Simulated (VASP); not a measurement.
# CdO (Fm-3m) in VASP: notebook

CdO is run at these levels: r2SCAN; tasks: single point.

Program: VASP 6.6.1. These are calculated values, not measurements. Logs are shortened: lines on timing, memory, paths and dates and some standing lists are left out, and cuts for length are marked.

## (1) The cell of the first run

The structure is cubic, space group Fm-3m (No. 225). The conventional cell has a = 4.696 Å, b = 4.696 Å, c = 4.696 Å, α = 90.00°, β = 90.00°, γ = 90.00°. Within 3.1 Å of Cd (site symmetry m-3m) lie 6 O at 2.35 Å. O (site symmetry m-3m) has 6 Cd at 2.35 Å within 3.1 Å.

## (2) Single point, r2SCAN

File POSCAR:

```
CdO
1.0
    0.0000000000      2.3478000000      2.3478000000
    2.3478000000      0.0000000000      2.3478000000
    2.3478000000      2.3478000000      0.0000000000
Cd O
1 1
Direct
    0.0000000000      0.0000000000      0.0000000000
    0.5000000000      0.5000000000      0.5000000000
```

File INCAR.step1:

```
ALGO = Normal ; EDIFF = 1E-5
ENCUT = 660 ; GGA = PE
GGA_COMPAT = F ; ISMEAR = -1
LASPH = T ; LCHARG = F
LREAL = F ; LWAVE = T
NBANDS = 16 ; NELM = 120
PREC = Accurate ; SIGMA = 0.1
```

File INCAR.step2:

```
ALGO = Normal ; EDIFF = 1E-6
ENCUT = 660 ; GGA_COMPAT = F
ISIF = 2 ; ISMEAR = -1
ISTART = 1 ; LASPH = T
LCHARG = F ; LMIXTAU = T
LREAL = F ; LWAVE = F
METAGGA = R2SCAN ; NBANDS = 16
NELM = 120 ; PREC = Accurate
SIGMA = 0.1
```

File KPOINTS:

```
k-points
0
Gamma
  7 7 7
```

Potentials or basis: VASP PAW PBE potentials, release 64 (Cd, O).

Command:

```sh
$ cat potpaw_PBE.64/Cd/POTCAR potpaw_PBE.64/O/POTCAR > POTCAR
$ cp INCAR.step1 INCAR
$ mpirun -np 1 vasp_std > vasp.out
$ cp INCAR.step2 INCAR
$ mpirun -np 1 vasp_std > vasp.out
```

OUTCAR:

```text
EDIFF = 1E-6
   ENCUT = 660
   ISIF = 2
   ISMEAR = -1
   ISTART = 1
   LASPH = T
   LREAL = F
   METAGGA = R2SCAN
   NELM = 120
   PREC = Accurate

 ion  position               nearest neighbor table
   1  0.000  0.000  0.000-   2 2.35   2 2.35   2 2.35   2 2.35   2 2.35   2 2.35
   2  0.500  0.500  0.500-   1 2.35   1 2.35   1 2.35   1 2.35   1 2.35   1 2.35

  LATTYP: Found a face centered cubic cell.
 ALAT       =     4.6956000000

  Lattice vectors:

 A1 = (   0.0000000000,   2.3478000000,   2.3478000000)
 A2 = (   2.3478000000,   0.0000000000,   2.3478000000)
 A3 = (   2.3478000000,   2.3478000000,   0.0000000000)

Analysis of symmetry for initial positions (statically):
=====================================================================
 Subroutine PRICEL returns:
 Original cell was already a primitive cell.

 Routine SETGRP: Setting up the symmetry group for a
 face centered cubic supercell.

 Subroutine GETGRP returns: Found 48 space group operations
 (whereof 48 operations were pure point group operations)
 out of a pool of 48 trial point group operations.

The static configuration has the point symmetry O_h .

Analysis of symmetry for dynamics (positions and initial velocities):
=====================================================================
 Subroutine PRICEL returns:
 Original cell was already a primitive cell.

 Routine SETGRP: Setting up the symmetry group for a
 face centered cubic supercell.

 Subroutine GETGRP returns: Found 48 space group operations
 (whereof 48 operations were pure point group operations)
 out of a pool of 48 trial point group operations.

The dynamic configuration has the point symmetry O_h .

 Subroutine INISYM returns: Found 48 space group operations
 (whereof 48 operations are pure point group operations),
 and found     1 'primitive' translations

----------------------------------------------------------------------------------------

                                     Primitive cell

  volume of cell :      25.8829

  direct lattice vectors                    reciprocal lattice vectors
     0.000000000  2.347800000  2.347800000    -0.212965329  0.212965329  0.212965329
     2.347800000  0.000000000  2.347800000     0.212965329 -0.212965329  0.212965329
     2.347800000  2.347800000  0.000000000     0.212965329  0.212965329 -0.212965329

  length of vectors
     3.320290602  3.320290602  3.320290602     0.368866771  0.368866771  0.368866771

  position of ions in fractional coordinates (direct lattice)
     0.000000000  0.000000000  0.000000000
     0.500000000  0.500000000  0.500000000

  ion indices of the primitive-cell ions
   primitive index   ion index
                 1           1
                 2           2

----------------------------------------------------------------------------------------

 KPOINTS: k-points

Automatic generation of k-mesh.
 Grid dimensions read from file:
 generate k-points for:    7    7    7

 Generating k-lattice:

  Cartesian coordinates                     Fractional coordinates (reciprocal lattice)
    -0.030423618  0.030423618  0.030423618     0.142857143  0.000000000  0.000000000
     0.030423618 -0.030423618  0.030423618     0.000000000  0.142857143  0.000000000
     0.030423618  0.030423618 -0.030423618     0.000000000  0.000000000  0.142857143

  Length of vectors
     0.052695253  0.052695253  0.052695253

  Shift w.r.t. Gamma in fractional coordinates (k-lattice)
     0.000000000  0.000000000  0.000000000

 Subroutine IBZKPT returns following result:
 ===========================================

 Found     20 irreducible k-points:

 Following reciprocal coordinates:
            Coordinates               Weight
  0.000000  0.000000  0.000000      1.000000
  0.142857  0.000000  0.000000      8.000000
  0.285714  0.000000  0.000000      8.000000
  0.428571  0.000000  0.000000      8.000000
  0.142857  0.142857  0.000000      6.000000
  0.285714  0.142857  0.000000     24.000000
[... 12 lines left out ...]
 -0.428571  0.428571  0.142857     24.000000
 -0.285714  0.428571  0.142857     24.000000
   k-points           NKPTS =     20   k-points in BZ     NKDIM =     20   number of bands    NBANDS=     16
   number of dos      NEDOS =    301   number of ions     NIONS =      2
   total plane-waves  NPLWV =  21952
   dimension x,y,z NGX =    28 NGY =   28 NGZ =   28
   dimension x,y,z NGXF=    56 NGYF=   56 NGZF=   56
   ions per type =               1   1
   NGX,Y,Z   is equivalent  to a cutoff of  14.02, 14.02, 14.02 a.u.
   NGXF,Y,Z  is equivalent  to a cutoff of  28.04, 28.04, 28.04 a.u.
 SYSTEM =  unknown system
   PREC   = accura    normal or accurate (medium, high low for compatibility)
   ISTART =      1    job   : 0-new  1-cont  2-samecut
   ICHARG =      0    charge: 1-file 2-atom 10-const
   ISPIN  =      1    spin polarized calculation?
   LNONCOLLINEAR =      F non collinear calculations
   LSORBIT =      F    spin-orbit coupling
   LASPH  =      T    aspherical Exc in radial PAW
   ENCUT  =  660.0 eV  48.51 Ry    6.96 a.u.   6.96  6.96  6.96*2*pi/ulx,y,z
   NELM   =    120;   NELMIN=  2; NELMDL=  0     # of ELM steps
   EDIFF  = 0.1E-05   stopping-criterion for ELM
   LREAL  =      F    real-space projection
   EDIFFG = 0.1E-04   stopping-criterion for IOM
   NSW    =      0    number of steps for IOM
   IBRION =     -1    ionic relax: 0-MD 1-quasi-New 2-CG
   NFREE  =      0    steps in history (QN), initial steepest desc. (CG)
   ISIF   =      2    stress and relaxation
   ISYM   =      2    0-nonsym 1-usesym 2-fastsym
   POTIM  = 0.5000    time-step for ionic-motion
   TEBEG  =    0.0;   TEEND  =   0.0 temperature during run
   PSTRESS=    0.0 pullay stress
   NELECT =      18.0000    total number of electrons
   NUPDOWN=      -1.0000    fix difference up-down
   EMIN   =  10.00;   EMAX   =-10.00  energy-range for DOS
   EFERMI =   0.00;   METHOD = LEGACY
   ISMEAR =    -1;   SIGMA  =   0.10  broadening in eV -4-tet -1-fermi 0-gaus
   EFERMI_NEDOS =   21; number of points for ismear=-14 and -15
   IALGO  =     38    algorithm
   IMIX   =      4    mixing-type and parameters
     AMIX     =   0.40;   BMIX     =  1.00
     AMIX_MAG =   1.60;   BMIX_MAG =  1.00
  volume/ion in A,a.u.               =      12.94        87.33
  Fermi-wavevector in a.u.,A,eV,Ry     =   1.450423  2.740901 28.622928  2.103726
  Thomas-Fermi vector in A             =   2.568036
   LORBIT       =      0    0 simple, 1 ext, 2 COOP (PROOUT), +10 PAW based schemes
   METAGGA = R2SCAN    functional components
   LHFCALC =     F    Hartree Fock is set to
   AEXX    =    0.0000 exact exchange contribution
   IVDW    =     0    specifies the selected vdW correction
   LEPSILON=     F    determine dielectric tensor
   LRPA    =     F    only Hartree local field effects (RPA)
 non-spin polarized calculation
  energy-cutoff  :      660.00
  volume of cell :       25.88
 maximum number of plane-waves:      1006
   NGX = 13   NGY = 13   NGZ = 13

 number of electron      18.0000003 magnetization

 Free energy of the ion-electron system (eV)
  ---------------------------------------------------
  ext. energy  EPLUGINS =         0.00000000
  ---------------------------------------------------
  free energy    TOTEN  =       -28.56139819 eV

  energy without entropy =      -28.55840606  energy(sigma->0) =      -28.55990213

 E-fermi :   2.0556     XC(G=0): -12.3426

 val. band max:        1.8138561212   @ k =   0.0000   0.0000   0.0000
 cond. band min:       3.3543887783   @ k =   0.1429   0.0000   0.0000
 fundamental gap:      1.5405326571
 Fermi energy:         2.0556367115

 k-point     1 :       0.0000    0.0000    0.0000
  band No.  band energies     occupation
      1     -16.5871      2.00000
      2      -5.1393      2.00000
      3      -5.1393      2.00000
      4      -5.1393      2.00000
      5      -4.8213      2.00000
      6      -4.8213      2.00000
[... 8 lines left out ...]
     15      21.0797      0.00000
     16      21.0797      0.00000

 k-point     2 :       0.1429    0.0000    0.0000
  band No.  band energies     occupation
      1     -16.4564      2.00000
      2      -5.2274      2.00000
      3      -5.1409      2.00000
      4      -5.1409      2.00000
      5      -4.9244      2.00000
      6      -4.9244      2.00000
[... 8 lines left out ...]
     15      21.3612      0.00000
     16      21.3612      0.00000

 k-point     3 :       0.2857    0.0000    0.0000
  band No.  band energies     occupation
      1     -16.1458      2.00000
      2      -5.5690      2.00000
      3      -5.4560      2.00000
      4      -5.4560      2.00000
      5      -4.7848      2.00000
      6      -4.7848      2.00000
[... 8 lines left out ...]
     15      22.5557      0.00000
     16      22.5557      0.00000

 k-point     4 :       0.4286    0.0000    0.0000
  band No.  band energies     occupation
      1     -15.8765      2.00000
      2      -5.9886      2.00000
      3      -5.7178      2.00000
      4      -5.7178      2.00000
      5      -4.6191      2.00000
      6      -4.6191      2.00000
[... 8 lines left out ...]
     15      24.3238      0.00000
     16      24.3238      0.00000

 k-point     5 :       0.1429    0.1429    0.0000
  band No.  band energies     occupation
      1     -16.4239      2.00000
      2      -5.2251      2.00000
      3      -5.2238      2.00000
      4      -5.0653      2.00000
      5      -5.0653      2.00000
      6      -4.7728      2.00000
[... 8 lines left out ...]
     15      22.4202      0.00000
     16      24.3114      0.00000

 k-point     6 :       0.2857    0.1429    0.0000
  band No.  band energies     occupation
      1     -16.2006      2.00000
      2      -5.5313      2.00000
      3      -5.3559      2.00000
      4      -5.1455      2.00000
      5      -4.9289      2.00000
      6      -4.6987      2.00000
[... 8 lines left out ...]
     15      23.0986      0.00000
     16      24.9713      0.00000

 k-point     7 :       0.4286    0.1429    0.0000
  band No.  band energies     occupation
      1     -15.9414      2.00000
      2      -5.7483      2.00000
      3      -5.5789      2.00000
      4      -5.4542      2.00000
      5      -4.7429      2.00000
      6      -4.5781      2.00000
[... 8 lines left out ...]
     15      23.4086      0.00000
     16      25.4085      0.00000

 k-point     8 :      -0.4286    0.1429    0.0000
  band No.  band energies     occupation
      1     -15.8499      2.00000
      2      -5.8866      2.00000
      3      -5.6475      2.00000
      4      -5.5662      2.00000
      5      -4.6149      2.00000
      6      -4.5984      2.00000
[... 8 lines left out ...]
     15      22.7811      0.00000
     16      23.7553      0.00000

 k-point     9 :      -0.2857    0.1429    0.0000
  band No.  band energies     occupation
      1     -16.0055      2.00000
      2      -5.7197      2.00000
      3      -5.5923      2.00000
      4      -5.3966      2.00000
      5      -4.8048      2.00000
      6      -4.5894      2.00000
[... 8 lines left out ...]
     15      21.8507      0.00000
     16      23.4167      0.00000
[... 96 lines left out ...]
 k-point    15 :       0.4286    0.4286    0.0000
  band No.  band energies     occupation
      1     -15.9947      2.00000
      2      -5.5642      2.00000
      3      -4.5732      2.00000
      4      -4.5295      2.00000
      5      -4.5164      2.00000
      6      -4.5164      2.00000
[... 8 lines left out ...]
     15      26.0374      0.00000
     16      28.5165      0.00000

 k-point    16 :      -0.4286    0.4286    0.0000
  band No.  band energies     occupation
      1     -15.9475      2.00000
      2      -5.5542      2.00000
      3      -4.8005      2.00000
      4      -4.6812      2.00000
      5      -4.4890      2.00000
      6      -4.2653      2.00000
[... 8 lines left out ...]
     15      26.5119      0.00000
     16      26.5241      0.00000

 k-point    17 :       0.4286    0.2857    0.1429
  band No.  band energies     occupation
      1     -16.0274      2.00000
      2      -5.5740      2.00000
      3      -5.3893      2.00000
      4      -5.3086      2.00000
      5      -4.7937      2.00000
      6      -4.5479      2.00000
[... 8 lines left out ...]
     15      24.5514      0.00000
     16      25.2587      0.00000

 k-point    18 :      -0.4286    0.2857    0.1429
  band No.  band energies     occupation
      1     -15.8859      2.00000
      2      -5.6183      2.00000
      3      -5.4276      2.00000
      4      -5.3582      2.00000
      5      -4.6357      2.00000
      6      -4.5213      2.00000
[... 8 lines left out ...]
     15      22.6289      0.00000
     16      26.2702      0.00000

 k-point    19 :      -0.4286    0.4286    0.1429
  band No.  band energies     occupation
      1     -15.9289      2.00000
      2      -5.4769      2.00000
      3      -5.1087      2.00000
      4      -4.9733      2.00000
      5      -4.5136      2.00000
      6      -4.3618      2.00000
[... 8 lines left out ...]
     15      24.6663      0.00000
     16      27.2784      0.00000

 k-point    20 :      -0.2857    0.4286    0.1429
  band No.  band energies     occupation
      1     -15.8816      2.00000
      2      -5.4752      2.00000
      3      -5.2699      2.00000
      4      -5.1590      2.00000
      5      -4.5088      2.00000
      6      -4.3495      2.00000
[... 8 lines left out ...]
     15      22.5409      0.00000
     16      28.0885      0.00000

------------------------ aborting loop because EDIFF is reached ----------------------------------------

  FORCE on cell =-STRESS in cart. coord.  units (eV):
  Direction    XX          YY          ZZ          XY          YZ          ZX
  --------------------------------------------------------------------------------------
  -------------------------------------------------------------------------------------
  Total        0.4272792      0.4272792      0.4272792     -0.0000000     -0.0000000      0.0000000
  in kB       26.4489876     26.4489876     26.4489876     -0.0000000     -0.0000000      0.0000000
  external PRESSURE =      26.4489876 kB  Pullay stress =       0.0000000 kB

 VOLUME and BASIS-vectors are now :
 -----------------------------------------------------------------------------
  energy-cutoff  :      660.00
  volume of cell :       25.88
      direct lattice vectors                 reciprocal lattice vectors
     0.000000000  2.347800000  2.347800000    -0.212965329  0.212965329  0.212965329
     2.347800000  0.000000000  2.347800000     0.212965329 -0.212965329  0.212965329
     2.347800000  2.347800000  0.000000000     0.212965329  0.212965329 -0.212965329

 POSITION                                       TOTAL-FORCE (eV/Angst)
 -----------------------------------------------------------------------------------
      0.00000      0.00000      0.00000        -0.000000      0.000000     -0.000000
      2.34780      2.34780      2.34780         0.000000     -0.000000      0.000000
 -----------------------------------------------------------------------------------
    total drift:                                0.000000      0.000000      0.000000

  FREE ENERGIE OF THE ION-ELECTRON SYSTEM (eV)
  ---------------------------------------------------
  free  energy   TOTEN  =       -28.5613981926 eV

  energy  without entropy=      -28.5584060605  energy(sigma->0) =      -28.55990213
```

Wall time 97 s (1 thread of Intel Xeon 8259CL, shared host); peak memory 0.17 GiB.

Results:

| Item | Value |
| --- | --- |
| Free energy | -28.5614 eV |
| Pressure | 2.6 GPa |
| Band gap on the k mesh | 0.15 eV (least direct gap 1.44 eV) |

Caveat: the smearing spreads over this small gap; semilocal functionals underestimate gaps, and a narrow one can read as zero; the PAW data sets were made with another functional, which shifts forces and pressure a little; an odd mesh through Γ misses points on the zone boundary, where band edges can lie.

(Continued in part 2 of 2.)

The gap in the log of VASP goes by the Fermi energy; the results here count the filled bands.